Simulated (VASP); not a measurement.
Input of a VASP 6.6.1 run:

File INCAR:

```
  PREC = Accurate
  ENCUT = 400
  EDIFF = 1E-6
  ISMEAR = 0
  SIGMA = 0.05
  LREAL = F
  LASPH = T
  NELM = 120
  ALGO = Normal
  ISIF = 2
  LWAVE = F
  LCHARG = F
  GGA = PE
  NBANDS = 140
  GGA_COMPAT = F
  NELMDL = -8
```

File KPOINTS:

```
regular mesh
0
Gamma
  1 1 1
```

POSCAR

```
W9Se19
1.0
    9.9600000000      0.0000000000      0.0000000000
   -4.9800000000      8.6256130000      0.0000000000
    0.0000000000      0.0000000000     16.1500000000
W Se
9 19
Direct
    0.0025820521     -0.0063441288      0.1577847059
    0.0018543327      0.3259536453      0.1576688545
    0.0027489529      0.6592541307      0.1582623529
    0.3357152379     -0.0060120944      0.1567548607
    0.3350296130      0.3269200693      0.1570249536
    0.3339224929      0.6591176766      0.1582669350
    0.6685353232     -0.0064474258      0.1577902167
    0.6690695712      0.3268218734      0.1569485449
    0.6674646092      0.6575356441      0.1581120124
    0.2249216828      0.1048690684      0.2605143034
    0.2241591686      0.1049767709      0.0540259443
    0.2197749509      0.4391762070      0.2636008669
    0.2234969700      0.4380495624      0.0544008669
    0.2242218905      0.7708341425      0.2615556656
    0.2237918743      0.7700825437      0.0545008669
    0.5573726163      0.1048245499      0.2605102167
    0.5582603202      0.1048433311      0.0540419814
    0.5566286073      0.4358869335      0.2609300929
    0.5568474558      0.4363878834      0.0541452632
    0.5573630864      0.7706472572      0.2612967183
    0.5570340801      0.7699639434      0.0553406192
    0.8906311334      0.1037556403      0.2613415480
    0.8903800688      0.1032683706      0.0546286687
    0.8960036159      0.4386658664      0.2630076780
    0.8921940243      0.4380932694      0.0544691022
    0.8907511446      0.7707155422      0.2613134365
    0.8904479794      0.7699780874      0.0553766563
    0.0961563657      0.5139444582      0.4017104025
```

Potentials or basis: VASP PAW PBE potentials, release 64 (W_sv, Se).

Launch:

```bash
$ cat potpaw_PBE.64/W_sv/POTCAR potpaw_PBE.64/Se/POTCAR > POTCAR
$ mpirun -np 1 vasp_gam > vasp.out
```

(1) Predict the largest force.

Results:

(1) 0.063 eV/Å.

Caveat: the k points lie up to 0.73 Å⁻¹ apart.

The PBE single point behind this (28 atoms in its input) needed 6.5 min of wall time on one MPI rank of Intel Xeon 6975P-C (Granite Rapids). The host was shared with other jobs, which can slow a run.
